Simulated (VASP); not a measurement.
# Li2Se (Fm-3m) in VASP: settings compared

The runs below take Li2Se through single point, with LDA, PBE.

Everything below comes from runs of VASP 6.6.1. Logs are shortened: lines on timing, memory, paths and dates and some standing lists are left out, and cuts for length are marked.

**1. The cell of the first run**

It takes space group Fm-3m (No. 225, cubic). Conventional cell: a = 6.084 Å, b = 6.084 Å, c = 6.084 Å, α = 90.00°, β = 90.00°, γ = 90.00°. Within 3.5 Å of Se (site symmetry m-3m) lie 8 Li at 2.63 Å. Within 3.5 Å of Li (site symmetry -43m) lie 4 Se at 2.63 Å and 6 Li at 3.04 Å.

**2. Single point, LDA**

Input file INCAR:

```
SYSTEM = Li2Se
  PREC = Accurate
  ENCUT = 750
  EDIFF = 1E-6
  ISMEAR = -1
  SIGMA = 0.05
  LREAL = .False.
  LASPH = .True.
  NELM = 120
  ALGO = Normal
  ISIF = 2
  LWAVE = .False.
  LCHARG = .False.
  NBANDS = 13
  GGA_COMPAT = .False.
```

Input file KPOINTS:

```
Automatic mesh
0
Gamma
  7 7 7
  0 0 0
```

Input file POSCAR:

```
Li2Se
1.0
    0.0000000000      3.0420111100      3.0420111100
    3.0420111100      0.0000000000      3.0420111100
    3.0420111100      3.0420111100      0.0000000000
Se Li
1 2
Direct
    0.0000000000      0.0000000000      0.0000000000
    0.7500000000      0.7500000000      0.7500000000
    0.2500000000      0.2500000000      0.2500000000
```

Potentials or basis: VASP PAW LDA potentials, release 64 (Se, Li_sv).

The run is started by

```sh
cat potpaw_LDA.64/Se/POTCAR potpaw_LDA.64/Li_sv/POTCAR > POTCAR
mpirun -np 1 vasp_std > vasp.out
```

OUTCAR:

```text
SYSTEM = Li2Se
   PREC = Accurate
   ENCUT = 750
   EDIFF = 1E-6
   ISMEAR = -1
   LREAL = .False.
   LASPH = .True.
   NELM = 120
   ISIF = 2

 ion  position               nearest neighbor table
   1  0.000  0.000  0.000-   2 2.63   2 2.63   2 2.63   3 2.63   3 2.63   3 2.63   3 2.63   2 2.63

   2  0.750  0.750  0.750-   1 2.63   1 2.63   1 2.63   1 2.63
   3  0.250  0.250  0.250-   1 2.63   1 2.63   1 2.63   1 2.63

  LATTYP: Found a face centered cubic cell.
 ALAT       =     6.0840222200

  Lattice vectors:

 A1 = (   0.0000000000,   3.0420111100,   3.0420111100)
 A2 = (   3.0420111100,   0.0000000000,   3.0420111100)
 A3 = (   3.0420111100,   3.0420111100,   0.0000000000)

Analysis of symmetry for initial positions (statically):
=====================================================================
 Subroutine PRICEL returns:
 Original cell was already a primitive cell.

 Routine SETGRP: Setting up the symmetry group for a
 face centered cubic supercell.

 Subroutine GETGRP returns: Found 48 space group operations
 (whereof 48 operations were pure point group operations)
 out of a pool of 48 trial point group operations.

The static configuration has the point symmetry O_h .

Analysis of symmetry for dynamics (positions and initial velocities):
=====================================================================
 Subroutine PRICEL returns:
 Original cell was already a primitive cell.

 Routine SETGRP: Setting up the symmetry group for a
 face centered cubic supercell.

 Subroutine GETGRP returns: Found 48 space group operations
 (whereof 48 operations were pure point group operations)
 out of a pool of 48 trial point group operations.

The dynamic configuration has the point symmetry O_h .

 Subroutine INISYM returns: Found 48 space group operations
 (whereof 48 operations are pure point group operations),
 and found     1 'primitive' translations

----------------------------------------------------------------------------------------

                                     Primitive cell

  volume of cell :      56.3005

  direct lattice vectors                    reciprocal lattice vectors
     0.000000000  3.042011110  3.042011110    -0.164364949  0.164364949  0.164364949
     3.042011110  0.000000000  3.042011110     0.164364949 -0.164364949  0.164364949
     3.042011110  3.042011110  0.000000000     0.164364949  0.164364949 -0.164364949

  length of vectors
     4.302053369  4.302053369  4.302053369     0.284688442  0.284688442  0.284688442
[... 87 lines left out ...]
   TEBEG  =    0.0;   TEEND  =   0.0 temperature during run
   PSTRESS=    0.0 pullay stress
   NELECT =      12.0000    total number of electrons
   NUPDOWN=      -1.0000    fix difference up-down
   EMIN   =  10.00;   EMAX   =-10.00  energy-range for DOS
   EFERMI =   0.00;   METHOD = LEGACY
   ISMEAR =    -1;   SIGMA  =   0.05  broadening in eV -4-tet -1-fermi 0-gaus
   EFERMI_NEDOS =   21; number of points for ismear=-14 and -15
   IALGO  =     38    algorithm
   IMIX   =      4    mixing-type and parameters
     AMIX     =   0.40;   BMIX     =  1.00
     AMIX_MAG =   1.60;   BMIX_MAG =  1.00
  volume/ion in A,a.u.               =      18.77       126.64
  Fermi-wavevector in a.u.,A,eV,Ry     =   0.977908  1.847977 13.011294  0.956303
  Thomas-Fermi vector in A             =   2.108642
   LORBIT       =      0    0 simple, 1 ext, 2 COOP (PROOUT), +10 PAW based schemes
   GGA     = CA    functional components
   LHFCALC =     F    Hartree Fock is set to
   AEXX    =    0.0000 exact exchange contribution
   IVDW    =     0    specifies the selected vdW correction
   LEPSILON=     F    determine dielectric tensor
   LRPA    =     F    only Hartree local field effects (RPA)
 non-spin polarized calculation
  energy-cutoff  :      750.00
  volume of cell :       56.30
 maximum number of plane-waves:      2685
   NGX = 19   NGY = 19   NGZ = 19

 number of electron      12.0000003 magnetization

 Free energy of the ion-electron system (eV)
  ---------------------------------------------------
  ext. energy  EPLUGINS =         0.00000000
  ---------------------------------------------------
  free energy    TOTEN  =       -12.10326502 eV

  energy without entropy =      -12.10326502  energy(sigma->0) =      -12.10326502

 E-fermi :   1.8787     XC(G=0):  -8.3939

 val. band max:        0.7508020854   @ k =   0.0000   0.0000   0.0000
 cond. band min:       3.7146905418   @ k =   0.4286   0.4286   0.0000
 fundamental gap:      2.9638884565
 Fermi energy:         1.8786542742

 k-point     1 :       0.0000    0.0000    0.0000
  band No.  band energies     occupation
      1     -43.0359      2.00000
      2     -43.0129      2.00000
      3     -10.5701      2.00000
      4       0.7508      2.00000
      5       0.7508      2.00000
      6       0.7508      2.00000
      7       3.7962      0.00000
      8       6.2018      0.00000
      9       6.2018      0.00000
     10       6.2018      0.00000
     11      11.1890      0.00000
     12      11.1890      0.00000
     13      11.2993      0.00000
[... 290 lines left out ...]
  band No.  band energies     occupation
      1     -43.0243      2.00000
      2     -43.0234      2.00000
      3     -10.1428      2.00000
      4      -1.2829      2.00000
      5      -1.1309      2.00000
      6      -0.5795      2.00000
      7       5.4382      0.00000
      8       7.1155      0.00000
      9       8.4334      0.00000
     10       8.9863      0.00000
     11      10.4794      0.00000
     12      10.7669      0.00000
     13      13.1003      0.00000

------------------------ aborting loop because EDIFF is reached ----------------------------------------

  FORCE on cell =-STRESS in cart. coord.  units (eV):
  Direction    XX          YY          ZZ          XY          YZ          ZX
  --------------------------------------------------------------------------------------
  -------------------------------------------------------------------------------------
  Total       -1.2783301     -1.2783301     -1.2783301     -0.0000000      0.0000000      0.0000000
  in kB      -36.3782018    -36.3782018    -36.3782018     -0.0000000      0.0000000      0.0000000
  external PRESSURE =     -36.3782018 kB  Pullay stress =       0.0000000 kB

 VOLUME and BASIS-vectors are now :
 -----------------------------------------------------------------------------
  energy-cutoff  :      750.00
  volume of cell :       56.30
      direct lattice vectors                 reciprocal lattice vectors
     0.000000000  3.042011110  3.042011110    -0.164364949  0.164364949  0.164364949
     3.042011110  0.000000000  3.042011110     0.164364949 -0.164364949  0.164364949
     3.042011110  3.042011110  0.000000000     0.164364949  0.164364949 -0.164364949

 POSITION                                       TOTAL-FORCE (eV/Angst)
 -----------------------------------------------------------------------------------
      0.00000      0.00000      0.00000        -0.000000      0.000000     -0.000000
      4.56302      4.56302      4.56302         0.000000      0.000000     -0.000000
      1.52101      1.52101      1.52101        -0.000000     -0.000000      0.000000
 -----------------------------------------------------------------------------------
    total drift:                                0.000000     -0.000000      0.000000

  FREE ENERGIE OF THE ION-ELECTRON SYSTEM (eV)
  ---------------------------------------------------
  free  energy   TOTEN  =       -12.1032650155 eV

  energy  without entropy=      -12.1032650155  energy(sigma->0) =      -12.10326502
```

OSZICAR:

```text
N       E                     dE             d eps       ncg     rms          rms(c)
DAV:   1     0.512099497063E+02    0.51210E+02   -0.63569E+03   520   0.114E+03
DAV:   2    -0.447319115708E+01   -0.55683E+02   -0.51894E+02   654   0.219E+02
DAV:   3    -0.121387223767E+02   -0.76655E+01   -0.76142E+01   983   0.490E+01
DAV:   4    -0.123383259595E+02   -0.19960E+00   -0.19953E+00   690   0.108E+01
DAV:   5    -0.123429368656E+02   -0.46109E-02   -0.46107E-02   821   0.139E+00    0.277E+00
DAV:   6    -0.121353346949E+02    0.20760E+00   -0.26906E-01   657   0.196E+00    0.163E+00
DAV:   7    -0.121038271300E+02    0.31508E-01   -0.96793E-02   728   0.129E+00    0.720E-01
DAV:   8    -0.121034225500E+02    0.40458E-03   -0.12869E-02   700   0.639E-01    0.274E-01
DAV:   9    -0.121032758095E+02    0.14674E-03   -0.34993E-04   747   0.114E-01    0.212E-01
DAV:  10    -0.121032721109E+02    0.36987E-05   -0.36839E-04   635   0.982E-02    0.112E-01
DAV:  11    -0.121032665590E+02    0.55519E-05   -0.22140E-05   720   0.379E-02    0.502E-02
DAV:  12    -0.121032649172E+02    0.16417E-05   -0.46574E-06   665   0.134E-02    0.144E-03
DAV:  13    -0.121032650155E+02   -0.98272E-07   -0.55423E-07   395   0.532E-03
   1 F= -.12103265E+02 E0= -.12103265E+02  d E =-.619073E-11
```

Wall time 41 s (1 thread of Intel Xeon 8259CL, shared host); peak memory 0.2 GiB.

What came out:

```
Free energy            : -12.1033 eV
Pressure               : -3.6 GPa
Band gap on the k mesh : 2.96 eV (least direct gap 3.05 eV)
```

Caveat: the cell stands under tension; an odd mesh through Γ misses points on the zone boundary, where band edges can lie.

(Part 1 of 2 ends here.)
